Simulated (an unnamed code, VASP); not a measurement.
## One calculation of FeGe, two programs

INCAR

```
ALGO = Normal
EDIFF = 1E-6
ENCUT = 520
GGA = PE
ISIF = 2
ISMEAR = -1
ISPIN = 2
KPAR = 2
LASPH = True
LCHARG = False
LMAXMIX = 4
LORBIT = 11
LREAL = False
LWAVE = False
MAGMOM = 0 0 0 3 3 3
NBANDS = 46
NELM = 150
PREC = Accurate
SIGMA = 0.05
```

KPOINTS

```
k-points
0
Gamma
  6 6 7
```

File POSCAR:

```
FeGe
1.0
    4.9976023358      0.0000000000      0.0000000000
   -2.4988011679      4.3280505808      0.0000000000
    0.0000000000      0.0000000000      4.1157613500
Ge Fe
3 3
Direct
    0.6629990000      0.3372940000      0.4918100000
    0.3150830000      0.6528640000      0.4905820000
    0.0062510000      0.0016730000      0.0071730000
   -0.0031030000      0.5019830000     -0.0061360000
    0.4994730000      0.4868930000     -0.0144620000
    0.4993180000      0.0095990000     -0.0024200000
```

File input.yaml:

```yaml
crystal:
  lattice:
    - [4.9976023358, 0.0, 0.0]
    - [-2.4988011679, 4.3280505808, 0.0]
    - [0.0, 0.0, 4.11576135]
  atoms:
    - { symbol: Ge, position: [0.662999, 0.337294, 0.49181] }
    - { symbol: Ge, position: [0.315083, 0.652864, 0.490582] }
    - { symbol: Ge, position: [0.006251, 0.001673, 0.007173] }
    - { symbol: Fe, position: [-0.003103, 0.501983, -0.006136], spin: 3.0 }
    - { symbol: Fe, position: [0.499473, 0.486893, -0.014462], spin: 3.0 }
    - { symbol: Fe, position: [0.499318, 0.009599, -0.00242], spin: 3.0 }
hamiltonian:
  xc: pbe
  pseudopotentials: { kind: paw }
magnetization:
  spin_polarized: true
kpoints:
  mp_grid: { grid: [6, 6, 7] }
scf:
  occupations: { method: fermi_dirac, width: 0.05 }
output:
  forces: true
  stress: true
  eigenvalues: true
```

Change from the starting cell: atoms moved at random, drawn with an rms of 0.05 Å.

Alike in both runs: task single point; functional PBE; k mesh 6 × 6 × 7; occupations fermi-dirac, width 0.05 eV; collinear spin.

```csv
,VASP,unnamed code
version,VASP 6.6.1,unnamed code
potentials or method,"VASP PAW PBE potentials, release 64 (Ge_d, Fe)",unnamed-code PAW
plane-wave cutoff (eV),520,420
valence electrons in the cell,66,90
```

```tsv
	VASP	unnamed code	unnamed code less VASP
gap on the k mesh at the Fermi level (eV)	none	none	-
pressure (GPa)	-3.3	-3.3	-0.03
traceless stress, the component that is largest in VASP (GPa)	0.72	0.70	-0.019
rms of the force components (eV/Å)	0.402	0.403	+0.0014
net moment per atom (μB)	0.72	0.72	+0.001
size of the moment on the site where the two differ most (μB)	0.09	0.07	-0.025
```

Site moments also hang on the region over which each program counts them. Atom by atom the forces differ by 0.003 eV/Å (rms over components). A gap of «none» marks a metal or a gap that the smearing closes. VASP's potentials hold 66 valence electrons a cell and the unnamed code's 90, so a difference there can come from the potentials and not from the codes.

Cost of the runs:

|  | VASP | unnamed code |
| --- | --- | --- |
| wall time | not given | 153 s |
| run on | 2 cores (one MPI rank each) | 2 threads |
| processor | AMD EPYC 9R45 (Zen 5) | Arm Neoverse V1 |
| launch command | `mpirun -np 2 vasp_std > vasp.out` | `dft run input.yaml --threads 2 --pin off --max-ram 5120MiB --backend cpu --events-out ev --progress --plain --runs-dir out` |

Each run was timed once on a host shared with other jobs, which can slow it. A time includes anything else that the run computed. The unnamed code was a development build. These times show the scale of the cost.
